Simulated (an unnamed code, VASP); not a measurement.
# One calculation of Fe, two programs

```xyz
4
Lattice="2.4191 0.0000 0.0000 -1.2096 2.0950 0.0000 0.0000 0.0000 7.7983" Properties=species:S:1:pos:R:3 pbc="T T T"
Fe    0.0000    0.0000    0.0000
Fe   -1.2096    2.0950    3.8991
Fe    0.0000    1.3967    1.9496
Fe    1.2096    0.6983    5.8487
```

Alike in both runs: task single point; functional PBEsol; k mesh 20 × 20 × 6; occupations fermi-dirac, width 0.05 eV; collinear spin.

|  | VASP | unnamed code |
| --- | --- | --- |
| version | VASP 6.6.1 | unnamed code |
| potentials or method | VASP PAW PBE potentials, release 64 (Fe) | plane waves (420 eV) with PAW, scalar-relativistic |
| plane-wave cutoff (eV) | 520 | 420 |
| valence electrons in the cell | 32 | 64 |

```tsv
	VASP	unnamed code	unnamed code less VASP
net moment per atom (μB)	0.23	0.22	-0.010
size of the moment on the site where the two differ most (μB)	0.46	0.45	-0.018
```

VASP's potentials were made for PBE, not for PBEsol, and the unnamed code warns of the same on its side. Site moments also hang on the region over which each program counts them. VASP's potentials hold 32 valence electrons a cell and the unnamed code's 64, so a difference there can come from the potentials and not from the codes.
